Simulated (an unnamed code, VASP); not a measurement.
KScS2 in VASP and in the unnamed code

```
K S Sc
1.0
     4.03526    0.00000    0.00000
     0.00000    4.03526    0.00000
     0.00000    0.00000    5.46549
K S Sc
1 2 1
Direct
  0.00000 0.00000 0.00000
  0.00000 0.00000 0.50000
  0.50000 0.50000 0.00000
  0.50000 0.50000 0.50000
```

Alike in both runs: task single point; functional PBE0; k mesh 4 × 4 × 4; no spin polarisation.

```csv
,VASP,unnamed code
version,VASP 6.6.1,unnamed code
potentials or method,"VASP PAW PBE potentials, release 64 (K_sv, S, Sc_sv)","plane waves, PAW"
plane-wave cutoff (eV),520,420
occupations,"gaussian, width 0.01 eV",fixed
valence electrons in the cell,32,32
```

The unnamed code gave:

- gap on the k mesh at the Fermi level (eV): 1.55
- pressure (GPa): -0.5

Task: Which values does VASP return?

Result: gap on the k mesh at the Fermi level (eV): 1.56; pressure (GPa): -0.3.

The unnamed code's warnings: stress exchange threshold loose, stress scf threshold loose.

Time and hardware:

- unnamed code: 49 s of wall time on 2 threads of an Intel Xeon Platinum 8375C (Ice Lake), started by `dft run input.yaml --threads 2 --pin off --max-ram 2211MiB --backend cpu --events-out ev --progress --plain --runs-dir out`.

Each time is that of a single run on a host shared with other jobs, which can slow it. A run may also have computed things that aren't shown. The unnamed code was a development build.
